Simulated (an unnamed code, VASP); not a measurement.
**SiGe: VASP beside the unnamed code**

```xyz
4
Lattice="3.9207 0.0000 0.0000 -1.9603 3.3954 0.0000 0.0000 0.0000 18.6760" Properties=species:S:1:pos:R:3 pbc="T T T"
Si    0.0000    2.2636    5.0880
Si   -1.9603    3.3954    9.8760
Ge    1.9603    1.1318    4.5000
Ge    0.0000    2.2636    9.2880
```

Alike in both runs: task single point; functional revPBE; dispersion D3(BJ); k mesh 9 × 9 × 1; occupations gaussian, width 0.1 eV; no spin polarisation.

|  | VASP | unnamed code |
| --- | --- | --- |
| version | VASP 6.6.1 | unnamed code |
| potentials or method | VASP PAW PBE potentials, release 64 (Si, Ge_d) | scalar-relativistic, plane waves, PAW |
| plane-wave cutoff (eV) | 410 | 420 |
| valence electrons in the cell | 36 | 36 |

```csv
,VASP,unnamed code,unnamed code less VASP
gap on the k mesh at the Fermi level (eV),0.02,0.02,+0.001
rms of the force components (eV/Å),0.102,0.107,+0.0047
```

VASP's potentials were made for PBE, not for revPBE.

Cost of the runs:

- unnamed code: 11 s of wall time on 1 thread of an Arm Neoverse N1, started by `dft run input.yaml --threads 1 --pin off --max-ram 3072MiB --backend cpu --events-out ev --progress --plain --runs-dir out`.

Each time is that of a single run on a shared host, so it is rough. A time includes anything else that the run computed. The unnamed code was a development build. These times show the scale of the cost.
